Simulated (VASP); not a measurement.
Pb: single point with PBEsol+D3(BJ)

Crystal: Pb.

```
Pb
1.0
     0.00000    2.23325    2.23325
     2.23325    0.00000    2.23325
     2.23325    2.23325    0.00000
Pb
1
Direct
  0.00000 0.00000 0.00000
```

```yaml
Program: VASP 6.6.1
Task: single point
Functional: PBEsol
Dispersion: D3(BJ)
Potentials_or_basis: VASP PAW PBE potentials, release 64 (Pb_d)
Cutoff: 500 eV
k_mesh: 16 × 16 × 16
Occupations: gaussian, width 0.1 eV
Spin: no spin polarisation
Dipole_correction: no
Further_INCAR_settings: ALGO = Normal; EDIFF = 1e-06; NBANDS = 13
```

```
Pressure                   : 24.9 GPa
Band gap on the k mesh     : zero (bands 7 and 8 overlap by 12.02 eV)
Dispersion energy per atom : -0.606 eV
```

Levels at points of the mesh, in eV from the Fermi level:
```csv
k point,band 5,band 6,band 7,band 8,band 9,band 10
"(0.00, 0.00, 0.00)",-17.30,-14.53,9.51,9.73,9.73,9.73
"(0.50, 0.00, 0.00)",-16.98,-8.66,-6.21,7.20,7.20,8.99
"(0.50, 0.50, 0.00)",-16.91,-6.41,-4.93,2.11,2.11,6.35
```

Run time: 12 s on 1 thread of Intel(R) Xeon(R) Processor (Emerald Rapids), with other jobs on the host, peak memory 0.17 GiB.

Caveat: the cell stands under pressure; the PAW data sets were made with another functional, which shifts forces and pressure a little; spin-orbit coupling is left out, which moves the levels of the heavy elements.
